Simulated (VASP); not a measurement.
Write the native input for VASP 6.6.1 that does the following.

* Task: single point
* Functional: PBE
* Potentials or basis: VASP PAW PBE potentials, release 64 (Ta_pv, Si, N)
* Cutoff: 600 eV
* k mesh: 6 × 6 × 4
* Occupations: gaussian, width 0.1 eV
* Spin: no spin polarisation
* Dipole correction: no
* Further INCAR settings: ALGO = Normal; EDIFF = 1e-06; NBANDS = 26

The structure of Ta2SiN2 lies in POSCAR:

```
Ta2SiN2
1.0
    3.4637531616      0.0000000000      0.0000000000
   -1.7318765808      2.9996982304      0.0000000000
    0.0000000000      0.0000000000      6.5128827729
Ta Si N
2 1 2
Direct
    0.3333333333      0.6666666667      0.2907186054
    0.6666666667      0.3333333333      0.7092813946
    0.0000000000      0.0000000000      0.0000000000
    0.3333333333      0.6666666667      0.6291504085
    0.6666666667      0.3333333333      0.3708495915
```

One way to write it, as run:

INCAR

```
SYSTEM = Ta2SiN2
ALGO     = Normal         ! electronic algorithm
EDIFF    = 1E-6           ! SCF threshold, eV
ENCUT    = 600            ! plane-wave cutoff, eV
GGA      = PE             ! functional
GGA_COMPAT= .FALSE.      
ISIF     = 2              ! what is computed and relaxed
ISMEAR   = 0              ! smearing method
LASPH    = .TRUE.         ! aspherical terms in the spheres
LCHARG   = .TRUE.         ! write CHGCAR
LELF     = .TRUE.         ! ELF
LREAL    = .FALSE.        ! projectors in reciprocal space
LVHAR    = .TRUE.       
LWAVE    = .FALSE.        ! write WAVECAR
NBANDS   = 26             ! bands
NELM     = 120            ! most SCF steps
PREC     = Accurate       ! precision mode
SIGMA    = 0.1            ! smearing width, eV
```

KPOINTS

```
k-points
0
G
  6 6 4
  0 0 0
```

Potentials or basis: VASP PAW PBE potentials, release 64 (Ta_pv, Si, N).

Command:

```bash
$ cat potpaw_PBE.64/Ta_pv/POTCAR potpaw_PBE.64/Si/POTCAR potpaw_PBE.64/N/POTCAR > POTCAR
$ mpirun -np 1 vasp_std > vasp.out
```

Results of the run:

- Pressure: 0.1 GPa
- Largest force: 0.250 eV/Å
- Band gap on the k mesh: zero (bands 18 and 19 overlap by 1.16 eV)

Caveat: spin-orbit coupling is left out, which moves the levels of the heavy elements.

It took 49 s on 1 thread of Intel(R) Xeon(R) Processor (Emerald Rapids) (shared host), peak memory 0.22 GiB.
